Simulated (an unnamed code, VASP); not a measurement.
TaS2: VASP beside the unnamed code

File INCAR:

```
SYSTEM = TaS2
ALGO = Normal ; DIPOL = 0.5 0.5 0.369
EDIFF = 1E-6 ; ENCUT = 400
GGA = PS ; GGA_COMPAT = .FALSE.
IDIPOL = 3 ; ISIF = 2
ISMEAR = 0 ; IVDW = 12
LASPH = .TRUE. ; LCHARG = .FALSE.
LDIPOL = .TRUE. ; LREAL = .FALSE.
LWAVE = .FALSE. ; NBANDS = 18
NELM = 120 ; NELMDL = -8
PREC = Accurate ; SIGMA = 0.04
```

File KPOINTS:

```
k-points
0
G
  12 12 1
  0 0 0
```

Contents of POSCAR:

```
TaS2
1.0
    3.2276466876      0.0000000000      0.0000000000
   -1.6138233438      2.7952240259      0.0000000000
    0.0000000000      0.0000000000     24.5200000000
S Ta
2 1
Direct
    0.6666666667      0.3333333333      0.3041052718
    0.6666666667      0.3333333333      0.4326782196
    0.3333333333      0.6666666667      0.3687185477
```

Input for the unnamed code:

```yaml
crystal:
  lattice:
    - [3.2276466876, 0.0, 0.0]
    - [-1.6138233438, 2.7952240259, 0.0]
    - [0.0, 0.0, 24.52]
  atoms:
    - { symbol: S, position: [0.6666666667, 0.3333333333, 0.3041052718] }
    - { symbol: Ta, position: [0.3333333333, 0.6666666667, 0.3687185477] }
    - { symbol: S, position: [0.6666666667, 0.3333333333, 0.4326782196] }
basis:
  ecutwfc: 420
kpoints:
  mp_grid: { grid: [12, 12, 1] }
hamiltonian:
  xc: pbesol
  dispersion: d3bj
scf:
  occupations: { method: gaussian, width: 0.04 }
  n_extra_bands: 7
  max_iter: 160
output:
  forces: true
  eigenvalues: true
  write_density: true
  write_potential: true
  elf: true
  volumetric_format: npy
efield:
  axis: 3
  dipole_correction: true
```

Alike in both runs: task single point; functional PBEsol; dispersion D3(BJ); k mesh 12 × 12 × 1; occupations gaussian, width 0.04 eV; no spin polarisation.

|  | VASP | unnamed code |
| --- | --- | --- |
| version | VASP 6.6.1 | unnamed code |
| potentials or method | VASP PAW PBE potentials, release 64 (S, Ta_pv), cutoff 400 eV | scalar-relativistic, plane waves, PAW |
| valence electrons in the cell | 23 | 25 |

```tsv
	VASP	unnamed code	unnamed code less VASP
gap on the k mesh at the Fermi level (eV)	none	none	-
rms of the force components (eV/Å)	0.088	0.085	-0.0026
```

VASP's potentials were made for PBE, not for PBEsol. A gap of «none» marks a metal or a gap that the smearing closes. VASP's potentials hold 23 valence electrons a cell and the unnamed code's 25, so a difference there can come from the potentials and not from the codes. The unnamed code's warnings: xc potential rough in thin density.

Spin-orbit coupling is off throughout.

Time and hardware:

|  | VASP | unnamed code |
| --- | --- | --- |
| wall time | not given | 3.1 s |
| run on | 1 core | 2 threads |
| processor | Intel Xeon Platinum 8488C (Sapphire Rapids) | Intel Xeon 6975P-C (Granite Rapids) |
| launch command | `mpirun -np 1 vasp_std > vasp.out` | `dft run input.yaml --threads 2 --pin off --max-ram 5120MiB --backend cpu --events-out ev --progress --plain --runs-dir out` |

Each run was timed once on a shared host, so it is rough. A run may also have computed things that aren't shown. The unnamed code was a development build. These times show the scale of the cost.
